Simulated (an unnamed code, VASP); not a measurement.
One calculation of HfO2, two programs

```xyz
24
Lattice="-0.8929 5.2125 5.2776 4.2687 0.0000 5.2726 5.1616 5.2125 -0.0050" Properties=species:S:1:pos:R:3 pbc="T T T"
Hf    0.7908    2.3827    3.7371
Hf    5.0595    7.5952    9.0097
Hf    8.1931    4.9890    4.1692
Hf    3.0315    4.9890    4.1743
Hf    3.4779    2.8298    1.5355
Hf    7.7466    8.0423    6.8080
Hf    5.5060    5.4360    6.3709
Hf    0.3443    5.4360    6.3759
O     6.6080    3.8718    5.1471
O     1.4464    3.8718    5.1522
O     2.3759    1.2655    2.7592
O     6.6446    6.4780    8.0317
O     7.0911    6.5532    5.3929
O     1.9294    6.5532    5.3980
O     1.8928    3.9469    2.5134
O     6.1615    9.1594    7.7859
O     0.0355    1.7132    1.8384
O     4.3043    6.9257    7.1110
O     4.6796    4.3194    0.7954
O     3.7867    4.3194    6.0729
O     4.2332    3.4993    3.4341
O     8.5019    8.7118    8.7067
O     4.7507    6.1055    4.4722
O     3.8578    6.1055    9.7498
```

Alike in both runs: functional PBE; k mesh 2 × 2 × 2; no spin polarisation.

The unnamed code relaxed the structure, and its values are those at the end. VASP's run is a single point on that final structure, the one shown.

|  | VASP | unnamed code |
| --- | --- | --- |
| version | VASP 6.6.1 | unnamed code |
| potentials or method | VASP PAW PBE potentials, release 64 (Hf_pv, O) | plane-wave PAW DFT |
| plane-wave cutoff (eV) | 600 | 420 |
| occupations | gaussian, width 0.01 eV | fixed |
| valence electrons in the cell | 176 | 304 |

|  | VASP | unnamed code | unnamed code less VASP |
| --- | --- | --- | --- |
| gap on the k mesh at the Fermi level (eV) | 4.00 | 4.04 | +0.044 |
| rms of the force components (eV/Å) | 0.036 | 0.002 | -0.0342 |

VASP's potentials hold 176 valence electrons a cell and the unnamed code's 304, so a difference there can come from the potentials and not from the codes.

The k mesh is coarse, so the values compare programs but aren't converged. Neither program's run includes spin-orbit coupling.

Cost of the runs:

- unnamed code: 7.5 s of wall time on 1 NVIDIA H100 GPU, with 4 threads of an AMD EPYC 7R13 (Zen 3).

Each time is that of a single run on a host shared with other jobs, which can slow it. The unnamed code's time covers its whole relaxation, of 2 steps. The unnamed code was a development build.
